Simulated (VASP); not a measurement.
# BaZrO3 (Pm-3m) in VASP: further runs, part 2 of 2

VASP 6.6.1. Earlier steps stand in the parts before.

## (4) Single point, PBE+D3(BJ)

File INCAR:

```
PREC = Accurate
ENCUT = 600
EDIFF = 1E-6
ISMEAR = 0
SIGMA = 0.02
LREAL = F
LASPH = T
NELM = 120
ALGO = Normal
ISIF = 2
LWAVE = F
LCHARG = F
GGA = PE
IVDW = 12
NBANDS = 28
GGA_COMPAT = F
```

File KPOINTS:

```
regular mesh
0
Gamma
  6 6 6
```

File POSCAR:

```
BaZrO3
1.0
    4.2028681589      0.0000000000      0.0000000000
    0.0000000000      4.2028681589      0.0000000000
    0.0000000000      0.0000000000      4.2028681589
Ba Zr O
1 1 3
Direct
    0.0000000000      0.0000000000      0.0000000000
    0.5000000000      0.5000000000      0.5000000000
    0.5000000000      0.5000000000      0.0000000000
    0.0000000000      0.5000000000      0.5000000000
    0.5000000000      0.0000000000      0.5000000000
```

The run is started by

```
cat potpaw_PBE.64/Ba_sv/POTCAR potpaw_PBE.64/Zr_sv/POTCAR potpaw_PBE.64/O/POTCAR > POTCAR
mpirun -np 1 vasp_std > vasp.out
```

Wall time 34 s (1 thread of Intel Xeon 8481C, shared host); peak memory 0.25 GiB.

The run converged. Its results:

```
Free energy                : -42.9299 eV
Pressure                   : 0.9 GPa
Band gap on the k mesh     : 3.17 eV (least direct gap 3.41 eV)
Dispersion energy per atom : -0.244 eV
```

Levels at points of the mesh, in eV from the valence-band top:
```
           k point  band 16  band 17  band 18  band 19  band 20  band 21  band 22  band 23  band 24  band 25
(0.00, 0.00, 0.00)    -0.97    -0.97    -0.23    -0.23    -0.23     3.17     3.17     3.17     4.64     4.64
(0.50, 0.00, 0.00)    -1.72    -1.72    -1.66    -0.47    -0.47     3.61     5.66     5.66     6.40     6.64
(0.50, 0.50, 0.00)    -2.38    -0.93    -0.93    -0.81    -0.08     5.63     5.63     6.41     6.45     7.63
(0.50, 0.50, 0.50)    -2.53    -2.53     0.00     0.00     0.00     5.95     5.95     5.95     6.93     6.93
```

Caveat: spin-orbit coupling is left out, which moves the levels of the heavy elements.

## (5) Single point, PBE+D3(BJ)

This run uses another cell than the first one, of 14.82 Å³/atom.

File INCAR:

```
SYSTEM = BaZrO3
PREC = Accurate ; ENCUT = 600
EDIFF = 1E-6 ; ISMEAR = 0
SIGMA = 0.1 ; LREAL = .False.
LASPH = .True. ; NELM = 120
ALGO = Normal ; ISIF = 2
LWAVE = .False. ; LCHARG = .False.
GGA = PE ; IVDW = 12
NBANDS = 28 ; GGA_COMPAT = .False.
```

File KPOINTS:

```
regular mesh
0
Gamma
  4 4 4
  0 0 0
```

Changes to POSCAR since step 4:

```diff
@@ -2,5 +2,5 @@
 1.0
-    4.2028681589      0.0000000000      0.0000000000
-    0.0000000000      4.2028681589      0.0000000000
-    0.0000000000      0.0000000000      4.2028681589
+    4.2000000000      0.0000000000      0.0000000000
+    0.0000000000      4.2000000000      0.0000000000
+    0.0000000000      0.0000000000      4.2000000000
 Ba Zr O
```

Potentials or basis: VASP PAW PBE potentials, release 64 (Ba_sv, Zr_sv, O).

The run is started by

```
cat potpaw_PBE.64/Ba_sv/POTCAR potpaw_PBE.64/Zr_sv/POTCAR potpaw_PBE.64/O/POTCAR > POTCAR
mpirun -np 1 vasp_std > vasp.out
```

OUTCAR:

```text
SYSTEM = BaZrO3
   PREC = Accurate
   ENCUT = 600
   EDIFF = 1E-6
   ISMEAR = 0
   LREAL = .False.
   LASPH = .True.
   NELM = 120
   ISIF = 2
   GGA = PE
   IVDW = 12
 IVDW          = 12

 ion  position               nearest neighbor table
   1  0.000  0.000  0.000-   3 2.97   4 2.97   5 2.97   4 2.97   5 2.97   3 2.97   4 2.97   4 2.97
                             3 2.97   5 2.97   5 2.97   3 2.97   2 3.64   2 3.64   2 3.64   2 3.64
   2  0.500  0.500  0.500-   3 2.10   4 2.10   5 2.10   3 2.10   5 2.10   4 2.10   1 3.64   1 3.64
                             1 3.64   1 3.64   1 3.64   1 3.64   1 3.64   1 3.64
   3  0.500  0.500  0.000-   2 2.10   2 2.10   1 2.97   1 2.97   1 2.97   1 2.97
   4  0.000  0.500  0.500-   2 2.10   2 2.10   1 2.97   1 2.97   1 2.97   1 2.97
   5  0.500  0.000  0.500-   2 2.10   2 2.10   1 2.97   1 2.97   1 2.97   1 2.97

  LATTYP: Found a simple cubic cell.
 ALAT       =     4.2000000000

  Lattice vectors:

 A1 = (   4.2000000000,   0.0000000000,   0.0000000000)
 A2 = (   0.0000000000,   4.2000000000,   0.0000000000)
 A3 = (   0.0000000000,   0.0000000000,   4.2000000000)

Analysis of symmetry for initial positions (statically):
=====================================================================
 Subroutine PRICEL returns:
 Original cell was already a primitive cell.

 Routine SETGRP: Setting up the symmetry group for a
 simple cubic supercell.

 Subroutine GETGRP returns: Found 48 space group operations
 (whereof 48 operations were pure point group operations)
 out of a pool of 48 trial point group operations.

The static configuration has the point symmetry O_h .

Analysis of symmetry for dynamics (positions and initial velocities):
=====================================================================
 Subroutine PRICEL returns:
 Original cell was already a primitive cell.

 Routine SETGRP: Setting up the symmetry group for a
 simple cubic supercell.

 Subroutine GETGRP returns: Found 48 space group operations
 (whereof 48 operations were pure point group operations)
 out of a pool of 48 trial point group operations.
[... 114 lines left out ...]
  Fermi-wavevector in a.u.,A,eV,Ry     =   1.333047  2.519094 24.177756  1.777015
  Thomas-Fermi vector in A             =   2.461935
   LORBIT       =      0    0 simple, 1 ext, 2 COOP (PROOUT), +10 PAW based schemes
   GGA     = PE    functional components
   LHFCALC =     F    Hartree Fock is set to
   AEXX    =    0.0000 exact exchange contribution
   IVDW    =    12    specifies the selected vdW correction
   LEPSILON=     F    determine dielectric tensor
   LRPA    =     F    only Hartree local field effects (RPA)
 non-spin polarized calculation
 Gauss-broadening in eV      SIGMA  =   0.10
  energy-cutoff  :      600.00
  volume of cell :       74.09
 maximum number of plane-waves:      2517
 NGX is ok and might be reduce to    36
   NGX = 17   NGY = 17   NGZ = 17

 number of electron      40.0000013 magnetization

 Free energy of the ion-electron system (eV)
  ---------------------------------------------------
  ext. energy  EPLUGINS =         0.00000000
  ---------------------------------------------------
  free energy    TOTEN  =       -41.69735592 eV

  energy without entropy =      -41.69735592  energy(sigma->0) =      -41.69735592

 E-fermi :   4.3429     XC(G=0): -10.7398

 val. band max:        3.7467855592   @ k =   0.5000   0.5000   0.5000
 cond. band min:       6.9169582953   @ k =   0.0000   0.0000   0.0000
 fundamental gap:      3.1701727361
 Fermi energy:         4.3428838416

 k-point     1 :       0.0000    0.0000    0.0000
  band No.  band energies     occupation
      1     -43.3218      2.00000
      2     -21.5890      2.00000
      3     -21.4740      2.00000
      4     -21.4740      2.00000
      5     -21.4740      2.00000
      6     -12.6143      2.00000
[... 299 lines left out ...]
     27      12.8487      0.00000
     28      12.8487      0.00000

------------------------ aborting loop because EDIFF is reached ----------------------------------------

 Edisp (eV)   -1.22140

 E8    (eV) :    -0.5721

  FORCE on cell =-STRESS in cart. coord.  units (eV):
  Direction    XX          YY          ZZ          XY          YZ          ZX
  --------------------------------------------------------------------------------------
  -------------------------------------------------------------------------------------
  Total       0.56211     0.56211     0.56211     0.00000    -0.00000     0.00000
  in kB      12.15590    12.15590    12.15590     0.00000    -0.00000     0.00000
  external pressure =       12.16 kB  Pullay stress =        0.00 kB

 VOLUME and BASIS-vectors are now :
 -----------------------------------------------------------------------------
  energy-cutoff  :      600.00
  volume of cell :       74.09
      direct lattice vectors                 reciprocal lattice vectors
     4.200000000  0.000000000  0.000000000     0.238095238  0.000000000  0.000000000
     0.000000000  4.200000000  0.000000000     0.000000000  0.238095238  0.000000000
     0.000000000  0.000000000  4.200000000     0.000000000  0.000000000  0.238095238

 POSITION                                       TOTAL-FORCE (eV/Angst)
 -----------------------------------------------------------------------------------
      0.00000      0.00000      0.00000         0.000000      0.000000      0.000000
      2.10000      2.10000      2.10000         0.000000      0.000000      0.000000
      2.10000      2.10000      0.00000         0.000000      0.000000      0.000000
      0.00000      2.10000      2.10000         0.000000      0.000000      0.000000
      2.10000      0.00000      2.10000         0.000000      0.000000      0.000000
 -----------------------------------------------------------------------------------
    total drift:                                0.000000      0.000000      0.000000

  FREE ENERGIE OF THE ION-ELECTRON SYSTEM (eV)
  ---------------------------------------------------
  free  energy   TOTEN  =       -42.9187604629 eV

  energy  without entropy=      -42.9187604629  energy(sigma->0) =      -42.91876046
```

OSZICAR:

```text
N       E                     dE             d eps       ncg     rms          rms(c)
DAV:   1     0.340317372370E+03    0.34032E+03   -0.23620E+04   560   0.156E+03
DAV:   2    -0.263343446989E+02   -0.36665E+03   -0.35320E+03   696   0.372E+02
DAV:   3    -0.486576842074E+02   -0.22323E+02   -0.22237E+02   880   0.862E+01
DAV:   4    -0.492790446972E+02   -0.62136E+00   -0.62055E+00   796   0.115E+01
DAV:   5    -0.492910471947E+02   -0.12002E-01   -0.12002E-01   772   0.125E+00    0.286E+01
DAV:   6    -0.417918135764E+02    0.74992E+01   -0.39229E+01   656   0.382E+01    0.126E+01
DAV:   7    -0.417133874774E+02    0.78426E-01   -0.27904E+00   796   0.905E+00    0.762E+00
DAV:   8    -0.416992094512E+02    0.14178E-01   -0.33278E-01   632   0.413E+00    0.685E-01
DAV:   9    -0.416959928743E+02    0.32166E-02   -0.58854E-02   752   0.131E+00    0.489E-01
DAV:  10    -0.416976785627E+02   -0.16857E-02   -0.15766E-02   732   0.102E+00    0.235E-01
DAV:  11    -0.416972931897E+02    0.38537E-03   -0.19495E-03   692   0.347E-01    0.401E-02
DAV:  12    -0.416973594748E+02   -0.66285E-04   -0.19773E-04   648   0.965E-02    0.450E-02
DAV:  13    -0.416973554922E+02    0.39825E-05   -0.35807E-05   792   0.399E-02    0.659E-03
DAV:  14    -0.416973559216E+02   -0.42939E-06   -0.57210E-06   640   0.181E-02
   1 F= -.42918760E+02 E0= -.42918760E+02  d E =-.995056E-18
```

stdout:

```text
POSCAR found type information on POSCAR BaZrO
 POSCAR found :  3 types and       5 ions
 scaLAPACK will be used
 LDA part: xc-table for (Slater+PW92), standard interpolation
 POSCAR, INCAR and KPOINTS ok, starting setup
 FFT: planning ... GRIDC
 FFT: planning ... GRID_SOFT
 FFT: planning ... GRID
 WAVECAR not read
 entering main loop
```

It took 24 s on 1 thread of Intel Xeon 8481C, shared host; peak memory 0.23 GiB.

Results:

- Free energy: -42.9188 eV
- Pressure: 1.2 GPa
- Band gap on the k mesh: 3.17 eV (least direct gap 3.40 eV)
- Dispersion energy per atom: -0.244 eV

Caveat: spin-orbit coupling is left out, which moves the levels of the heavy elements. A k mesh can miss the band edges.

## (6) Summary

| task | cell | k mesh | smearing | gap on the mesh (eV) | pressure (GPa) |
| --- | --- | --- | --- | --- | --- |
| single point | a = 4.203 Å, 5 atoms | 6 × 6 × 6 | gaussian 0.02 eV | 3.17 | 0.9 |
| relaxation of cell and atoms | relaxed from a = 4.200 Å, 5 atoms | 6 × 6 × 6 | gaussian 0.02 eV | 3.16 | 0.0 |
| single point | a = 4.200 Å, 5 atoms | 4 × 4 × 4 | gaussian 0.1 eV | 3.17 | 1.2 |

Alike in all rows: level PBE+D3(BJ); potentials or basis VASP PAW PBE potentials, release 64 (Ba_sv, Zr_sv, O); no spin polarisation; cutoff (eV) 600.

Caveats: spin-orbit coupling is left out, which moves the levels of the heavy elements.

Absolute energies hang on the potentials; compare differences alone.
